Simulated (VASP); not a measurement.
A run of VASP 6.6.1 is set up as follows.

INCAR

```
SYSTEM = ZnBr3
PREC     = Accurate       ! precision mode
ENCUT    = 520            ! plane-wave cutoff, eV
EDIFF    = 1E-6           ! SCF threshold, eV
ISMEAR   = 0              ! smearing method
SIGMA    = 0.1            ! smearing width, eV
LREAL    = .False.        ! projectors in reciprocal space
LASPH    = .True.         ! aspherical terms in the spheres
NELM     = 100            ! most SCF steps
ALGO     = Normal         ! electronic algorithm
ISIF     = 2              ! what is computed and relaxed
LWAVE    = .False.        ! write WAVECAR
LCHARG   = .False.        ! write CHGCAR
GGA      = PE             ! functional
NBANDS   = 24             ! bands
```

Contents of KPOINTS:

```
regular mesh
0
Gamma
  6 6 6
  0 0 0
```

File POSCAR:

```
ZnBr3
1.0
   -2.2623906182      2.2623906182      5.0536517705
    2.2623906182     -2.2623906182      5.0536517705
    2.2623906182      2.2623906182     -5.0536517705
Zn Br
1 3
Direct
    0.0000000000      0.0000000000      0.0000000000
    0.5000000000      0.5000000000      0.0000000000
    0.2500000000      0.7500000000      0.5000000000
    0.7500000000      0.2500000000      0.5000000000
```

Potentials or basis: VASP PAW PBE potentials, release 64 (Zn, Br).

Command:

```sh
$ cat potpaw_PBE.64/Zn/POTCAR potpaw_PBE.64/Br/POTCAR > POTCAR
$ mpirun -np 1 vasp_std > vasp.out
```

(1) What does it give for the pressure?

(2) Predict the band gap on the k mesh.

Results:

(1) -0.9 GPa.

(2) zero (an odd number of electrons rules out a gap without spin polarisation).

Caveat: the stress differs along the axes, from -3 to 4 GPa; an odd number of electrons without spin polarisation forces a metal; a magnetic or distorted state may lie lower.

Time and hardware: the PBE single point behind this (4 atoms in its input) took 3.5 min of wall time on one MPI rank of AMD EPYC 7R43 (Zen 3). The host was shared, so the time is rough.
